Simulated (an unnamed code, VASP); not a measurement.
**One calculation of BiS4, two programs**

Contents of INCAR:

```
PREC     = Accurate       # precision mode
ENCUT    = 600            # plane-wave cutoff, eV
EDIFF    = 1E-6           # SCF threshold, eV
ISMEAR   = 0              # smearing method
SIGMA    = 0.1            # smearing width, eV
LREAL    = F              # projectors in reciprocal space
LASPH    = T              # aspherical terms in the spheres
NELM     = 60             # most SCF steps
ALGO     = Normal         # electronic algorithm
ISIF     = 3              # what is computed and relaxed
LWAVE    = F              # write WAVECAR
LCHARG   = F              # write CHGCAR
GGA      = PE             # functional
IBRION   = 2              # ionic algorithm
NSW      = 90             # ionic steps
EDIFFG   = -0.04          # ionic threshold
```

Contents of KPOINTS:

```
Automatic mesh
0
Gamma
  4 4 4
```

Contents of POSCAR:

```
BiS4
1.0
    4.8186908200      0.0000000000      0.0000000000
    0.0000000000      4.8186908200      0.0000000000
    0.0000000000      0.0000000000      4.8186908200
Bi S
1 4
Direct
    0.5000000000      0.5000000000      0.5000000000
    0.0000000000      0.5000000000      0.5000000000
    0.5000000000      0.5000000000      0.0000000000
    0.5000000000      0.0000000000      0.5000000000
    0.0000000000      0.0000000000      0.0000000000
```

Input for the unnamed code:

```yaml
crystal:
  lattice:
    - [4.81869082, 0.0, 0.0]
    - [0.0, 4.81869082, 0.0]
    - [0.0, 0.0, 4.81869082]
  atoms:
    - { symbol: Bi, position: [0.5, 0.5, 0.5] }
    - { symbol: S, position: [0.0, 0.5, 0.5] }
    - { symbol: S, position: [0.5, 0.5, 0.0] }
    - { symbol: S, position: [0.5, 0.0, 0.5] }
    - { symbol: S, position: [0.0, 0.0, 0.0] }
basis:
  ecutwfc: 420
kpoints:
  mp_grid: { grid: [4, 4, 4] }
hamiltonian:
  xc: pbe
scf:
  occupations: { method: gaussian, width: 0.1 }
  lower_state_search: "off"
output:
  forces: true
  stress: true
  eigenvalues: true
relax:
  adjacent_minimum: "off"
  f_tol: 0.04
  max_steps: 70
  cell: { stress_tol: 0.4 }
```

Change from the starting cell: species swapped into the Fe4N type (Pm-3m, No. 221).

Alike in both runs: task relaxation of cell and atoms; functional PBE; k mesh 4 × 4 × 4; occupations gaussian, width 0.1 eV; no spin polarisation.

```csv
,VASP,unnamed code
version,VASP 6.6.1,unnamed code
potentials or method,"VASP PAW PBE potentials, release 64 (Bi_d, S), cutoff 600 eV","scalar-relativistic, plane waves, PAW"
valence electrons in the cell,39,39
```

```tsv
	VASP	unnamed code	unnamed code less VASP
gap on the k mesh at the Fermi level, each at its own relaxed structure (eV)	none	none	-
relaxed volume (Å³/atom)	27.84	27.85	+0.005
relaxed cell length with the largest relative difference (Å)	5.183	5.183	+0.0003
```

A gap of «none» marks a metal or a gap that the smearing closes.

Neither program's run includes spin-orbit coupling. Noted on VASP's run: the volume moved by over 15 %.

Cost of the runs:

|  | unnamed code | VASP |
| --- | --- | --- |
| wall time | 11 s | not given |
| run on | 1 thread | 1 core |
| processor | Arm Neoverse V1 | Intel Xeon Platinum 8259CL (Skylake/Cascade Lake) |
| launch command | `dft run input.yaml --threads 1 --pin off --max-ram 2560MiB --backend cpu --events-out ev --progress --plain --runs-dir out` | `mpirun -np 1 vasp_std > vasp.out` |

Each time is that of a single run on a host shared with other jobs, which can slow it. The unnamed code's time covers its whole relaxation, of 5 steps. The unnamed code was a development build. These times show the scale of the cost.
